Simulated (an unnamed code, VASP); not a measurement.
# One calculation of CuO, two programs

```
CELL_PARAMETERS angstrom
3.17550 0.00000 0.00000
0.00000 3.17550 0.00000
0.00000 0.00000 4.64953
ATOMIC_POSITIONS crystal
Cu 0.00000 0.00000 0.00000
Cu 0.50000 0.50000 0.00000
O 0.50000 0.00000 0.26700
O 0.00000 0.50000 0.73300
```

Alike in both runs: task single point; functional r2SCAN0; k mesh 5 × 5 × 4; occupations fermi-dirac, width 0.05 eV; no spin polarisation.

|  | VASP | unnamed code |
| --- | --- | --- |
| version | VASP 6.6.1 | unnamed code |
| potentials or method | VASP PAW PBE potentials, release 64 (Cu, O) | unnamed-code PAW |
| plane-wave cutoff (eV) | 520 | 500 |
| valence electrons in the cell | 34 | 50 |

|  | VASP | unnamed code | unnamed code less VASP |
| --- | --- | --- | --- |
| gap on the k mesh at the Fermi level (eV) | none | none | - |
| pressure (GPa) | 8.0 | 7.0 | -0.99 |
| traceless stress, the component that is largest in VASP (GPa) | -28.24 | -27.74 | +0.499 |
| rms of the force components (eV/Å) | 0.790 | 0.885 | +0.0943 |

VASP's potentials were made for PBE, not for r2SCAN0. Atom by atom the forces differ by 0.094 eV/Å (rms over components). A gap of «none» marks a metal or a gap that the smearing closes. With one functional, cell and mesh, what is left measures potentials, basis and numerics. VASP's potentials hold 34 valence electrons a cell and the unnamed code's 50, so a difference there can come from the potentials and not from the codes.

The k mesh is coarse, so the values compare programs but aren't converged.

Time and hardware:

|  | VASP | unnamed code |
| --- | --- | --- |
| wall time | not given | 43 s |
| run on | 1 core | 2 threads |
| processor | Intel Xeon Platinum 8259CL (Skylake/Cascade Lake) | Arm Neoverse V2 |
| launch command | `mpirun -np 1 vasp_std > vasp.out` | `dft run input.yaml --threads 2 --pin off --max-ram 5632MiB --backend cpu --events-out ev --progress --plain --runs-dir out` |

Each run was timed once on a shared host, so it is rough. A run may also have computed things that aren't shown. The unnamed code was a development build.
